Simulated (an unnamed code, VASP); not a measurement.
Na in VASP and in the unnamed code

```
Na
1.0
     0.00000   -3.78939    0.00000
    -3.78939    0.00000    0.00000
     0.00000    0.00000   -5.31143
Na
2
Direct
  0.50000 0.50000 0.50000
  0.00000 0.00000 0.00000
```

Change from the starting cell: mode 4 frozen in at +0.000 Å, equal normal strain along x, y and z +0.0167.

Alike in both runs: task single point; functional PBEsol; k mesh 12 × 12 × 10; occupations gaussian, width 0.15 eV; no spin polarisation.

```csv
,VASP,unnamed code
version,VASP 6.6.1,unnamed code
potentials or method,"VASP PAW PBE potentials, release 64 (Na_pv)","scalar-relativistic, plane waves, PAW"
plane-wave cutoff (eV),520,520
valence electrons in the cell,14,18
```

|  | VASP | unnamed code | unnamed code less VASP |
| --- | --- | --- | --- |
| gap on the k mesh at the Fermi level (eV) | none | none | - |
| pressure (GPa) | -0.4 | -0.3 | +0.01 |

VASP's potentials were made for PBE, not for PBEsol. A gap of «none» marks a metal or a gap that the smearing closes. With one functional, cell and mesh, what is left measures potentials, basis and numerics. VASP's potentials hold 14 valence electrons a cell and the unnamed code's 18, so a difference there can come from the potentials and not from the codes.

Run times:

|  | VASP | unnamed code |
| --- | --- | --- |
| wall time | not given | 9.2 s |
| run on | 1 core | 1 thread |
| processor | Intel Xeon 8259CL | Arm Neoverse V1 |
| launch command | `mpirun -np 1 vasp_std > vasp.out` | `dft run input.yaml --threads 1 --pin off --max-ram 2048MiB --backend cpu --events-out ev --progress --plain --runs-dir out` |

Each time is that of a single run on a host shared with other jobs, which can slow it. A run may also have computed things that aren't shown. The unnamed code was a development build. These times show the scale of the cost.
